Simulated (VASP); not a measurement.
**CdF2: relaxation of the atoms with r2SCAN**

CdF2:

```
CELL_PARAMETERS angstrom
0.00000 2.69560 2.69560
2.69560 0.00000 2.69560
2.69560 2.69560 0.00000
ATOMIC_POSITIONS crystal
Cd 0.00000 0.00000 0.00000
F 0.25000 0.25000 0.25000
F 0.75000 0.75000 0.75000
```

* Program: VASP 6.6.1
* Task: relaxation of the atoms
* Functional: r2SCAN
* Potentials or basis: VASP PAW PBE potentials, release 64 (Cd, F)
* Cutoff: 520 eV
* k mesh: 10 × 10 × 10
* Occupations: fermi-dirac, width 0.02 eV
* Spin: no spin polarisation
* Dipole correction: no
* Further INCAR settings: ALGO = Normal; EDIFF = 1e-06; IBRION = 2; EDIFFG = -0.01; NSW = 50

```yaml
Pressure_after_relaxing: 0.8 GPa
Band_gap_on_the_k_mesh: 3.75 eV (least direct gap 4.25 eV)
```

Final structure:
```cif
data_structure
_symmetry_space_group_name_H-M 'P 1'
_symmetry_Int_Tables_number 1
_cell_length_a 3.8121
_cell_length_b 3.8121
_cell_length_c 3.8121
_cell_angle_alpha 60.000
_cell_angle_beta 60.000
_cell_angle_gamma 60.000
_cell_volume 39.17
loop_
_atom_site_label
_atom_site_type_symbol
_atom_site_fract_x
_atom_site_fract_y
_atom_site_fract_z
_atom_site_occupancy
Cd1 Cd 0.00000 0.00000 0.00000 1
F1 F 0.25000 0.25000 0.25000 1
F2 F 0.75000 0.75000 0.75000 1
```

Levels at points of the mesh, in eV from the valence-band top:
| k point | band 9 | band 10 | band 11 | band 12 | band 13 | band 14 | band 15 | band 16 | band 17 |
| --- | --- | --- | --- | --- | --- | --- | --- | --- | --- |
| (0.00, 0.00, 0.00) | -0.98 | -0.98 | -0.50 | -0.50 | -0.50 | 3.75 | 13.61 | 13.61 | 13.61 |
| (0.50, 0.00, 0.00) | -2.27 | -1.84 | -1.84 | -0.40 | -0.40 | 7.98 | 9.70 | 15.59 | 15.59 |
| (0.50, 0.50, 0.00) | -2.95 | -2.95 | -0.50 | -0.08 | -0.08 | 8.87 | 10.54 | 12.19 | 15.29 |

It took 82 s on 1 thread of AMD EPYC 9R14 (Zen 4) (shared host), peak memory 0.15 GiB.

Caveat: the relaxation stopped at its first step, so nothing moved; the PAW data sets were made with another functional, which shifts forces and pressure a little. A k mesh can miss the band edges.
